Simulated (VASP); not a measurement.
# NaCd26S27 (a cell with a defect) in VASP: electric field gradients with PBE

Aim: the electric field gradients of NaCd26S27 (a cell with a defect) with PBE.

Program: VASP 6.6.1. These are calculated values, not measurements. Logs are shortened: lines on timing, memory, paths and dates and some standing lists are left out, and cuts for length are marked.

### Step 1. The cell of the first run

The cell holds a defect, 54 atoms: a = 12.374 Å, b = 12.374 Å, c = 12.374 Å, α = 60.00°, β = 60.00°, γ = 60.00°.

### Step 2. Electric field gradients, PBE

INCAR

```
SYSTEM = NaCd26S27
PREC = Accurate
ENCUT = 400
EDIFF = 1E-8
ISMEAR = -1
SIGMA = 0.01
LREAL = Auto
LASPH = .TRUE.
NELM = 120
ALGO = Normal
ISIF = 2
LWAVE = .FALSE.
LCHARG = .FALSE.
GGA = PE
LEFG = .TRUE.
NELECT = 482.0
ISYM = -1
NBANDS = 274
GGA_COMPAT = .FALSE.
KPAR = 1
```

KPOINTS

```
explicit points
4
Reciprocal
  0.25000000   0.25000000   0.25000000 2
  0.25000000   0.25000000   0.75000000 2
  0.25000000   0.75000000   0.25000000 2
  0.25000000   0.75000000   0.75000000 2
```

POSCAR

```
NaCd26S27
1.0
    0.0000000000      8.7495000000      8.7495000000
    8.7495000000      0.0000000000      8.7495000000
    8.7495000000      8.7495000000      0.0000000000
Na Cd S
1 26 27
Direct
    0.0000000000      0.0000000000      0.0000000000
    0.0000000000      0.0000000000      0.3333333333
    0.0000000000      0.0000000000      0.6666666667
    0.0000000000      0.3333333333      0.0000000000
    0.0000000000      0.3333333333      0.3333333333
    0.0000000000      0.3333333333      0.6666666667
    0.0000000000      0.6666666667      0.0000000000
    0.0000000000      0.6666666667      0.3333333333
    0.0000000000      0.6666666667      0.6666666667
    0.3333333333      0.0000000000      0.0000000000
    0.3333333333      0.0000000000      0.3333333333
    0.3333333333      0.0000000000      0.6666666667
    0.3333333333      0.3333333333      0.0000000000
    0.3333333333      0.3333333333      0.3333333333
    0.3333333333      0.3333333333      0.6666666667
    0.3333333333      0.6666666667      0.0000000000
    0.3333333333      0.6666666667      0.3333333333
    0.3333333333      0.6666666667      0.6666666667
    0.6666666667      0.0000000000      0.0000000000
    0.6666666667      0.0000000000      0.3333333333
    0.6666666667      0.0000000000      0.6666666667
    0.6666666667      0.3333333333      0.0000000000
    0.6666666667      0.3333333333      0.3333333333
    0.6666666667      0.3333333333      0.6666666667
    0.6666666667      0.6666666667      0.0000000000
    0.6666666667      0.6666666667      0.3333333333
    0.6666666667      0.6666666667      0.6666666667
    0.0833333333      0.0833333333      0.0833333333
    0.0833333333      0.0833333333      0.4166666667
    0.0833333333      0.0833333333      0.7500000000
    0.0833333333      0.4166666667      0.0833333333
    0.0833333333      0.4166666667      0.4166666667
    0.0833333333      0.4166666667      0.7500000000
    0.0833333333      0.7500000000      0.0833333333
    0.0833333333      0.7500000000      0.4166666667
    0.0833333333      0.7500000000      0.7500000000
    0.4166666667      0.0833333333      0.0833333333
    0.4166666667      0.0833333333      0.4166666667
    0.4166666667      0.0833333333      0.7500000000
    0.4166666667      0.4166666667      0.0833333333
    0.4166666667      0.4166666667      0.4166666667
    0.4166666667      0.4166666667      0.7500000000
    0.4166666667      0.7500000000      0.0833333333
    0.4166666667      0.7500000000      0.4166666667
    0.4166666667      0.7500000000      0.7500000000
    0.7500000000      0.0833333333      0.0833333333
    0.7500000000      0.0833333333      0.4166666667
    0.7500000000      0.0833333333      0.7500000000
    0.7500000000      0.4166666667      0.0833333333
    0.7500000000      0.4166666667      0.4166666667
    0.7500000000      0.4166666667      0.7500000000
    0.7500000000      0.7500000000      0.0833333333
    0.7500000000      0.7500000000      0.4166666667
    0.7500000000      0.7500000000      0.7500000000
```

Potentials or basis: VASP PAW PBE potentials, release 64 (Na_pv, Cd, S).

Started as:

```sh
$ cat potpaw_PBE.64/Na_pv/POTCAR potpaw_PBE.64/Cd/POTCAR potpaw_PBE.64/S/POTCAR > POTCAR
$ mpirun -np 8 vasp_std > vasp.out
```

OUTCAR:

```text
SYSTEM = NaCd26S27
   PREC = Accurate
   ENCUT = 400
   EDIFF = 1E-8
   ISMEAR = -1
   LREAL = Auto
   LASPH = .TRUE.
   NELM = 120
   ISIF = 2
   GGA = PE
   NELECT = 482.0
   ISYM = -1

 ion  position               nearest neighbor table
   1  0.000  0.000  0.000-  28 2.53  30 2.53  34 2.53  46 2.53
   2  0.000  0.000  0.333-  28 2.53  29 2.53  35 2.53  47 2.53
   3  0.000  0.000  0.667-  30 2.53  29 2.53  36 2.53  48 2.53
   4  0.000  0.333  0.000-  28 2.53  31 2.53  33 2.53  49 2.53
   5  0.000  0.333  0.333-  29 2.53  31 2.53  50 2.53  32 2.53
   6  0.000  0.333  0.667-  30 2.53  32 2.53  33 2.53  51 2.53
[... 46 lines left out ...]
  53  0.750  0.750  0.417-   8 2.53  20 2.53  26 2.53  27 2.53
  54  0.750  0.750  0.750-  27 2.53  21 2.53  25 2.53   9 2.53

IMPORTANT INFORMATION: All symmetrisations will be switched off!
NOSYMM: (Re-)initialisation of all symmetry stuff for point group C_1.

----------------------------------------------------------------------------------------

                                     Primitive cell

  volume of cell :    1339.6141

  direct lattice vectors                    reciprocal lattice vectors
     0.000000000  8.749500000  8.749500000    -0.057146123  0.057146123  0.057146123
     8.749500000  0.000000000  8.749500000     0.057146123 -0.057146123  0.057146123
     8.749500000  8.749500000  0.000000000     0.057146123  0.057146123 -0.057146123

  length of vectors
    12.373661564 12.373661564 12.373661564     0.098979988  0.098979988  0.098979988

  position of ions in fractional coordinates (direct lattice)
     0.000000000  0.000000000  0.000000000
     0.000000000  0.000000000  0.333333333
     0.000000000  0.000000000  0.666666667
     0.000000000  0.333333333  0.000000000
     0.000000000  0.333333333  0.333333333
     0.000000000  0.333333333  0.666666667
[... 46 lines left out ...]
     0.750000000  0.750000000  0.416666667
     0.750000000  0.750000000  0.750000000

  ion indices of the primitive-cell ions
   primitive index   ion index
                 1           1
                 2           2
                 3           3
                 4           4
                 5           5
                 6           6
[... 46 lines left out ...]
                53          53
                54          54

----------------------------------------------------------------------------------------

 KPOINTS: explicit points

Read explicit list of k-points.

 Found      4 k-points:

 Following reciprocal coordinates:
            Coordinates               Weight
  0.250000  0.250000  0.250000      0.250000
  0.250000  0.250000  0.750000      0.250000
  0.250000  0.750000  0.250000      0.250000
  0.250000  0.750000  0.750000      0.250000
   k-points           NKPTS =      4   k-points in BZ     NKDIM =      4   number of bands    NBANDS=    280
   number of dos      NEDOS =    301   number of ions     NIONS =     54
   total plane-waves  NPLWV = 592704
   dimension x,y,z NGX =    84 NGY =   84 NGZ =   84
   dimension x,y,z NGXF=   168 NGYF=  168 NGZF=  168
   ions per type =               1  26  27
   NGX,Y,Z   is equivalent  to a cutoff of  11.29, 11.29, 11.29 a.u.
   NGXF,Y,Z  is equivalent  to a cutoff of  22.57, 22.57, 22.57 a.u.
 SYSTEM =  NaCd26S27
   PREC   = accura    normal or accurate (medium, high low for compatibility)
   ISTART =      0    job   : 0-new  1-cont  2-samecut
   ICHARG =      2    charge: 1-file 2-atom 10-const
   ISPIN  =      1    spin polarized calculation?
   LNONCOLLINEAR =      F non collinear calculations
   LSORBIT =      F    spin-orbit coupling
   LASPH  =      T    aspherical Exc in radial PAW
   ENCUT  =  400.0 eV  29.40 Ry    5.42 a.u.  20.18 20.18 20.18*2*pi/ulx,y,z
   NELM   =    120;   NELMIN=  2; NELMDL= -5     # of ELM steps
   EDIFF  = 0.1E-07   stopping-criterion for ELM
   LREAL  =      T    real-space projection
   EDIFFG = 0.1E-06   stopping-criterion for IOM
   NSW    =      0    number of steps for IOM
   IBRION =     -1    ionic relax: 0-MD 1-quasi-New 2-CG
   NFREE  =      0    steps in history (QN), initial steepest desc. (CG)
   ISIF   =      2    stress and relaxation
   ISYM   =     -1    0-nonsym 1-usesym 2-fastsym
   POTIM  = 0.5000    time-step for ionic-motion
   TEBEG  =    0.0;   TEEND  =   0.0 temperature during run
   PSTRESS=    0.0 pullay stress
   NELECT =     482.0000    total number of electrons
   NUPDOWN=      -1.0000    fix difference up-down
   EMIN   =  10.00;   EMAX   =-10.00  energy-range for DOS
   EFERMI =   0.00;   METHOD = LEGACY
   ISMEAR =    -1;   SIGMA  =   0.01  broadening in eV -4-tet -1-fermi 0-gaus
   EFERMI_NEDOS =   21; number of points for ismear=-14 and -15
   IALGO  =     38    algorithm
   IMIX   =      4    mixing-type and parameters
     AMIX     =   0.40;   BMIX     =  1.00
     AMIX_MAG =   1.60;   BMIX_MAG =  1.00
  volume/ion in A,a.u.               =      24.81       167.41
  Fermi-wavevector in a.u.,A,eV,Ry     =   1.164387  2.200372 18.446733  1.355797
  Thomas-Fermi vector in A             =   2.300925
   LORBIT       =      0    0 simple, 1 ext, 2 COOP (PROOUT), +10 PAW based schemes
   GGA     = PE    functional components
   LHFCALC =     F    Hartree Fock is set to
   AEXX    =    0.0000 exact exchange contribution
   IVDW    =     0    specifies the selected vdW correction
   LEPSILON=     F    determine dielectric tensor
   LRPA    =     F    only Hartree local field effects (RPA)
 non-spin polarized calculation
  energy-cutoff  :      400.00
  volume of cell :     1339.61
 maximum number of plane-waves:     24345
 NGX is ok and might be reduce to    80

 number of electron     481.9999707 magnetization

 Free energy of the ion-electron system (eV)
  ---------------------------------------------------
  ext. energy  EPLUGINS =         0.00000000
  ---------------------------------------------------
  free energy    TOTEN  =      -163.69646125 eV

  energy without entropy =     -163.69646125  energy(sigma->0) =     -163.69646125

 E-fermi :   1.5465     XC(G=0):  -9.1171

 val. band max:        1.2930856952   @ k =   0.2500   0.2500   0.2500
 cond. band min:       2.9424863938   @ k =   0.2500   0.2500   0.2500
 fundamental gap:      1.6494006986
 Fermi energy:         1.5464531007

 k-point     1 :       0.2500    0.2500    0.2500
  band No.  band energies     occupation
      1     -20.0903      2.00000
      2     -20.0903      2.00000
      3     -20.0903      2.00000
      4     -11.1096      2.00000
      5     -10.9322      2.00000
      6     -10.8721      2.00000
[... 245 lines left out ...]
    252       5.1498      0.00000
    253       5.1977      0.00000

 k-point     2 :       0.2500    0.2500    0.7500
  band No.  band energies     occupation
      1     -20.0903      2.00000
      2     -20.0903      2.00000
      3     -20.0903      2.00000
      4     -11.0549      2.00000
      5     -10.9794      2.00000
      6     -10.9266      2.00000
[... 245 lines left out ...]
    252       5.1539      0.00000
    253       5.2726      0.00000

 k-point     3 :       0.2500    0.7500    0.2500
  band No.  band energies     occupation
      1     -20.0903      2.00000
      2     -20.0903      2.00000
      3     -20.0903      2.00000
      4     -11.0549      2.00000
      5     -10.9794      2.00000
      6     -10.9266      2.00000
[... 245 lines left out ...]
    252       5.1539      0.00000
    253       5.2726      0.00000

 k-point     4 :       0.2500    0.7500    0.7500
  band No.  band energies     occupation
      1     -20.0903      2.00000
      2     -20.0903      2.00000
      3     -20.0903      2.00000
      4     -11.0549      2.00000
      5     -10.9794      2.00000
      6     -10.9266      2.00000
[... 245 lines left out ...]
    252       5.1539      0.00000
    253       5.2726      0.00000
 [bands above 253 left out]

------------------------ aborting loop because EDIFF is reached ----------------------------------------

  FORCE on cell =-STRESS in cart. coord.  units (eV):
  Direction    XX          YY          ZZ          XY          YZ          ZX
  --------------------------------------------------------------------------------------
  -------------------------------------------------------------------------------------
  Total       31.2681199     31.2681203     31.2681198     -0.1099213     -0.1099212     -0.1099219
  in kB       37.3966456     37.3966461     37.3966455     -0.1314658     -0.1314657     -0.1314665
  external PRESSURE =      37.3966457 kB  Pullay stress =       0.0000000 kB

 VOLUME and BASIS-vectors are now :
 -----------------------------------------------------------------------------
  energy-cutoff  :      400.00
  volume of cell :     1339.61
      direct lattice vectors                 reciprocal lattice vectors
     0.000000000  8.749500000  8.749500000    -0.057146123  0.057146123  0.057146123
     8.749500000  0.000000000  8.749500000     0.057146123 -0.057146123  0.057146123
     8.749500000  8.749500000  0.000000000     0.057146123  0.057146123 -0.057146123

 POSITION                                       TOTAL-FORCE (eV/Angst)
 -----------------------------------------------------------------------------------
      0.00000      0.00000      0.00000        -0.000356     -0.000356     -0.000356
      2.91650      2.91650      0.00000        -0.185551     -0.185551      0.270806
      5.83300      5.83300      0.00000         0.187415      0.187415      0.270145
      2.91650      0.00000      2.91650        -0.185551      0.270806     -0.185551
      5.83300      2.91650      2.91650        -0.049169      0.050869      0.050869
      8.74950      5.83300      2.91650        -0.268695      0.188143     -0.185452
[... 46 lines left out ...]
     10.20775     10.20775     13.12425         0.036628      0.036628     -0.088299
     13.12425     13.12425     13.12425        -0.001171     -0.001171     -0.001171
 -----------------------------------------------------------------------------------
    total drift:                                0.000028      0.000028      0.000024

  FREE ENERGIE OF THE ION-ELECTRON SYSTEM (eV)
  ---------------------------------------------------
  free  energy   TOTEN  =      -163.6964612455 eV

  energy  without entropy=     -163.6964612455  energy(sigma->0) =     -163.69646125

 Electric field gradients (V/A^2)
---------------------------------------------------------------------
 ion       V_xx      V_yy      V_zz      V_xy      V_xz      V_yz
---------------------------------------------------------------------
   1       0.000     0.000    -0.000     0.022     0.022     0.022
   2       1.832     1.832    -3.664    -8.962     7.141     7.141
   3       1.821     1.821    -3.641    -8.905    -6.676    -6.676
   4       1.832    -3.664     1.832     7.141    -8.962     7.141
   5      -0.004     0.002     0.002    -1.564    -1.564     1.987
   6      -3.769     1.877     1.892     7.092    -6.755     9.264
[... 46 lines left out ...]
  53       0.500     0.500    -0.999     3.838     2.394     2.394
  54      -0.000    -0.000     0.000     0.472     0.472     0.472
---------------------------------------------------------------------

 Electric field gradients after diagonalization (V/A^2)
 (convention: |V_zz| > |V_xx| > |V_yy|)
----------------------------------------------------------------------
 ion       V_xx      V_yy      V_zz     asymmetry (V_yy - V_xx)/ V_zz
----------------------------------------------------------------------
   1      -0.022    -0.022     0.043       0.000
   2      10.794     4.850   -15.644       0.380
   3      10.726     4.234   -14.960       0.434
   4      10.794     4.850   -15.644       0.380
   5      -1.985    -1.434     3.419       0.161
   6      11.154     4.377   -15.532       0.436
[... 46 lines left out ...]
  53      -3.338    -2.642     5.980       0.116
  54      -0.472    -0.472     0.944       0.000
----------------------------------------------------------------------

           NMR quadrupolar parameters

 Cq : quadrupolar parameter    Cq=e*Q*V_zz/h
 eta: asymmetry parameters     (V_yy - V_xx)/ V_zz
 Q  : nuclear electric quadrupole moment in mb (millibarn)
----------------------------------------------------------------------
 ion       Cq(MHz)       eta       Q (mb)
----------------------------------------------------------------------
   1       0.000       0.000       1.000
   2      -0.038       0.380       1.000
   3      -0.036       0.434       1.000
   4      -0.038       0.380       1.000
   5       0.008       0.161       1.000
   6      -0.038       0.436       1.000
[... 46 lines left out ...]
  53       0.014       0.116       1.000
  54       0.002       0.000       1.000
----------------------------------------------------------------------
```

It took 18 min on 8 MPI ranks of Intel Xeon Platinum 8259CL at 2.50GHz (Skylake/Cascade Lake), shared host; peak memory 0.44 GiB.

Results:

```
Free energy                             : -163.6965 eV
Largest force                           : 0.572 eV/Å
Largest electric field gradient by atom : Na +0.0; Cd -15.6, -15.0, +3.4, -15.5, +2.8, +3.9, -2.5, -2.1, +3.3 (each value once); S -81.1, -10.1, -82.3, -10.7, +4.7, +5.0, +0.4, +1.1, +6.0, +0.9 (each value once) V/Å²
```

Forces in eV/Å, atoms in the order of the input:
```
Na   0.000  0.000  0.000
Cd  -0.186 -0.186  0.271
Cd   0.187  0.187  0.270
Cd  -0.186  0.271 -0.186
Cd  -0.049  0.051  0.051
Cd  -0.269  0.188 -0.185
Cd   0.187  0.270  0.187
Cd  -0.269 -0.185  0.188
Cd  -0.034  0.036  0.036
Cd   0.271 -0.186 -0.186
Cd   0.051 -0.049  0.051
Cd   0.188 -0.269 -0.185
Cd   0.051  0.051 -0.049
Cd  -0.049 -0.049 -0.049
Cd   0.001  0.001 -0.066
Cd   0.188 -0.185 -0.269
Cd   0.001 -0.066  0.001
Cd   0.068  0.001  0.001
Cd   0.270  0.187  0.187
Cd  -0.185 -0.269  0.188
Cd   0.036 -0.034  0.036
Cd  -0.185  0.188 -0.269
Cd  -0.066  0.001  0.001
Cd   0.001  0.068  0.001
Cd   0.036  0.036 -0.034
Cd   0.001  0.001  0.068
Cd  -0.034 -0.034 -0.034
S    0.329  0.329  0.329
S   -0.001 -0.001 -0.017
S   -0.330 -0.330  0.330
S   -0.001 -0.017 -0.001
S    0.015 -0.001 -0.001
S    0.036 -0.039  0.086
S   -0.330  0.330 -0.330
S    0.036  0.086 -0.039
S   -0.088 -0.039 -0.039
S   -0.017 -0.001 -0.001
S   -0.001  0.015 -0.001
S   -0.039  0.036  0.086
S   -0.001 -0.001  0.015
S    0.016  0.016  0.016
S   -0.018 -0.018  0.016
S   -0.039  0.086  0.036
S   -0.018  0.016 -0.018
S   -0.088  0.037  0.037
S    0.330 -0.330 -0.330
S    0.086  0.036 -0.039
S   -0.039 -0.088 -0.039
S    0.086 -0.039  0.036
S    0.016 -0.018 -0.018
S    0.037 -0.088  0.037
S   -0.039 -0.039 -0.088
S    0.037  0.037 -0.088
S   -0.001 -0.001 -0.001
```

Electric field gradients, principal values (V/Å²):
```csv
atom,least,middle,greatest (by size)
1 Na,-0.022,-0.022,0.043
2 Cd,4.850,10.794,-15.644
3 Cd,4.234,10.726,-14.960
4 Cd,4.850,10.794,-15.644
5 Cd,-1.434,-1.985,3.419
6 Cd,4.377,11.154,-15.532
7 Cd,4.234,10.726,-14.960
8 Cd,4.377,11.154,-15.532
9 Cd,-1.115,-1.680,2.795
10 Cd,4.850,10.794,-15.644
11 Cd,-1.434,-1.985,3.419
12 Cd,4.377,11.154,-15.532
13 Cd,-1.434,-1.985,3.419
14 Cd,-1.946,-1.946,3.892
15 Cd,0.300,2.204,-2.504
16 Cd,4.377,11.154,-15.532
17 Cd,0.300,2.204,-2.504
18 Cd,0.369,1.764,-2.132
19 Cd,4.234,10.726,-14.960
20 Cd,4.377,11.154,-15.532
21 Cd,-1.115,-1.680,2.795
22 Cd,4.377,11.154,-15.532
23 Cd,0.300,2.204,-2.504
24 Cd,0.369,1.764,-2.132
25 Cd,-1.115,-1.680,2.795
26 Cd,0.369,1.764,-2.132
27 Cd,-1.643,-1.643,3.286
28 S,40.571,40.571,-81.142
29 S,4.019,6.045,-10.065
30 S,40.473,41.792,-82.265
31 S,4.019,6.045,-10.065
32 S,3.737,7.008,-10.745
33 S,-1.718,-2.989,4.706
34 S,40.473,41.792,-82.265
35 S,-1.718,-2.989,4.706
36 S,-1.651,-3.351,5.002
37 S,4.019,6.045,-10.065
38 S,3.737,7.008,-10.745
39 S,-1.718,-2.989,4.706
40 S,3.737,7.008,-10.745
41 S,-0.209,-0.209,0.418
42 S,-0.209,-0.937,1.147
43 S,-1.718,-2.989,4.706
44 S,-0.209,-0.937,1.147
45 S,-2.642,-3.338,5.980
46 S,40.473,41.792,-82.265
47 S,-1.718,-2.989,4.706
48 S,-1.651,-3.351,5.002
49 S,-1.718,-2.989,4.706
50 S,-0.209,-0.937,1.147
51 S,-2.642,-3.338,5.980
52 S,-1.651,-3.351,5.002
53 S,-2.642,-3.338,5.980
54 S,-0.472,-0.472,0.944
```

Caveat: the cell carries a net charge on a neutralising background, which shifts energy and pressure; the cell is charged against a uniform background, so pressure and absolute levels hang on convention; without QUAD_EFG the Cq values of the log hold for a quadrupole moment of 1 mb, not for the nuclei.
